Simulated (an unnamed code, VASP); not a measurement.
## SnO2: VASP beside the unnamed code

File INCAR:

```
PREC = Accurate
ENCUT = 520
EDIFF = 1E-6
ISMEAR = 0
SIGMA = 0.05
LREAL = False
LASPH = True
NELM = 80
ALGO = Normal
ISIF = 2
LWAVE = False
LCHARG = False
GGA = PE
IVDW = 12
NBANDS = 35
```

File KPOINTS:

```
regular mesh
0
Gamma
  12 12 4
```

File POSCAR:

```
SnO2
1.0
    3.2110219306      0.0000000000      0.0000000000
   -1.6055109653      2.7808265640      0.0000000000
    0.0000000000      0.0000000000     10.1275631691
Sn O
2 4
Direct
    0.0000000000      0.0000000000      0.5000000000
    0.0000000000      0.0000000000      0.0000000000
    0.6666666667      0.3333333333      0.4017901367
    0.6666666667      0.3333333333      0.0982098633
    0.3333333333      0.6666666667      0.5982098633
    0.3333333333      0.6666666667      0.9017901367
```

Input for the unnamed code:

```yaml
crystal:
  lattice:
    - [3.2110219306, 0.0, 0.0]
    - [-1.6055109653, 2.780826564, 0.0]
    - [0.0, 0.0, 10.1275631691]
  atoms:
    - { symbol: Sn, position: [0.0, 0.0, 0.5] }
    - { symbol: Sn, position: [0.0, 0.0, 0.0] }
    - { symbol: O, position: [0.6666666667, 0.3333333333, 0.4017901367] }
    - { symbol: O, position: [0.6666666667, 0.3333333333, 0.0982098633] }
    - { symbol: O, position: [0.3333333333, 0.6666666667, 0.5982098633] }
    - { symbol: O, position: [0.3333333333, 0.6666666667, 0.9017901367] }
basis:
  ecutwfc: 520.0
kpoints:
  mp_grid: { grid: [12, 12, 4] }
hamiltonian:
  xc: pbe
  dispersion: d3bj
scf:
  occupations: { method: gaussian, width: 0.05 }
output:
  forces: true
  stress: true
  eigenvalues: true
  write_density: true
  write_potential: true
  elf: true
  volumetric_format: npy
```

Alike in both runs: task single point; functional PBE; dispersion D3(BJ); k mesh 12 × 12 × 4; occupations gaussian, width 0.05 eV; no spin polarisation.

```csv
,VASP,unnamed code
version,VASP 6.6.1,unnamed code
potentials or method,"VASP PAW PBE potentials, release 64 (Sn_d, O)","scalar-relativistic, plane waves, PAW"
plane-wave cutoff (eV),520,520
valence electrons in the cell,52,52
```

```tsv
	VASP	unnamed code	unnamed code less VASP
gap on the k mesh at the Fermi level (eV)	2.02	2.05	+0.026
least direct gap on the mesh (eV)	2.43	2.44	+0.019
pressure (GPa)	2.3	1.7	-0.59
traceless stress, the component that is largest in VASP (GPa)	0.16	0.54	+0.379
rms of the force components (eV/Å)	0.148	0.122	-0.0259
```

Atom by atom the forces differ by 0.026 eV/Å (rms over components).

How long it took:

|  | VASP | unnamed code |
| --- | --- | --- |
| wall time | not given | 3.9 s |
| run on | 1 core | 1 thread |
| processor | virtual AMD Turin | AMD EPYC 9R45 (Zen 5) |
| launch command | `mpirun -np 1 vasp_std > vasp.out` | `dft run input.yaml --threads 1 --pin off --max-ram 2048MiB --backend cpu --events-out ev --progress --plain --runs-dir out` |

Each time is that of a single run on a shared host, so it is rough. A run may also have computed things that aren't shown. The unnamed code was a development build. These times show the scale of the cost.
